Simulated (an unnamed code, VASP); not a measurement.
# Ga2B3: VASP beside the unnamed code

```
Ga B
1.0
     1.52627    0.88119    6.57495
    -1.52627    0.88119    6.57495
     0.00000   -1.76239    6.57495
Ga B
2 3
Direct
  0.40686 0.40686 0.40686
  0.59314 0.59314 0.59314
  0.00000 0.00000 0.00000
  0.16932 0.16932 0.16932
  0.83068 0.83068 0.83068
```

Alike in both runs: functional PBE; k mesh 6 × 6 × 6; occupations gaussian, width 0.1 eV; no spin polarisation.

The unnamed code relaxed the structure, and its values are those at the end. VASP's run is a single point on that final structure, the one shown.

|  | VASP | unnamed code |
| --- | --- | --- |
| version | VASP 6.6.1 | unnamed code |
| potentials or method | VASP PAW PBE potentials, release 64 (Ga_d, B) | scalar-relativistic, plane waves, PAW |
| plane-wave cutoff (eV) | 500 | 420 |
| valence electrons in the cell | 35 | 35 |

|  | VASP | unnamed code | unnamed code less VASP |
| --- | --- | --- | --- |
| gap on the k mesh at the Fermi level (eV) | none | none | - |
| pressure (GPa) | 0.2 | 0.0 | -0.17 |
| rms of the force components (eV/Å) | 0.005 | 0.004 | -0.0002 |

A gap of «none» marks a metal or a gap that the smearing closes. With one functional, cell and mesh, what is left measures potentials, basis and numerics.

The k mesh is coarse, so the values compare programs but aren't converged.

How long it took:

- unnamed code: 29 s of wall time on 1 thread of an Arm Neoverse V1, started by `dft run input.yaml --threads 1 --pin off --max-ram 2560MiB --backend cpu --events-out ev --progress --plain --runs-dir out`.

Each time is that of a single run on a shared host, so it is rough. The unnamed code's time covers its whole relaxation, of 9 steps. The unnamed code was a development build. These times show the scale of the cost.
